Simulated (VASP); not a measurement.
Input of a VASP 6.6.1 run:

INCAR

```
SYSTEM = Hf4O3
  PREC = Accurate
  ENCUT = 600
  EDIFF = 1E-6
  ISMEAR = 0
  SIGMA = 0.2
  LREAL = .False.
  LASPH = .True.
  NELM = 120
  ALGO = Normal
  ISIF = 2
  LWAVE = .False.
  LCHARG = .False.
  GGA = PE
  NBANDS = 38
  GGA_COMPAT = .False.
```

File KPOINTS:

```
regular mesh
0
Gamma
  4 4 4
  0 0 0
```

Contents of POSCAR:

```
Hf4O3
1.0
   -2.8707729103      2.8707729103      2.8707729103
    2.8707729103     -2.8707729103      2.8707729103
    2.8707729103      2.8707729103     -2.8707729103
Hf O
4 3
Direct
    0.5000000000      0.5000000000      0.5000000000
    0.0000000000      0.0000000000      0.5000000000
    0.0000000000      0.5000000000      0.0000000000
    0.5000000000      0.0000000000      0.0000000000
    0.0000000000      0.5000000000      0.5000000000
    0.5000000000      0.0000000000      0.5000000000
    0.5000000000      0.5000000000      0.0000000000
```

Potentials or basis: VASP PAW PBE potentials, release 64 (Hf_pv, O).

Command:

```sh
$ cat potpaw_PBE.64/Hf_pv/POTCAR potpaw_PBE.64/O/POTCAR > POTCAR
$ mpirun -np 1 vasp_std > vasp.out
```

(1) Estimate the pressure.

(2) Estimate the band gap on the k mesh.

## Answers

(1) -2.4 GPa.

(2) zero (bands 29 and 30 overlap by 3.11 eV).

Caveat: the k points lie up to 0.39 Å⁻¹ apart, too coarse for converged energies and pressures of a metal; spin-orbit coupling is left out, which moves the levels of the heavy elements.

Time and hardware: the PBE single point behind this (7 atoms in its input) needed 58 s of wall time on one MPI rank of Intel Xeon 8481C. The host was shared, so the time is rough.
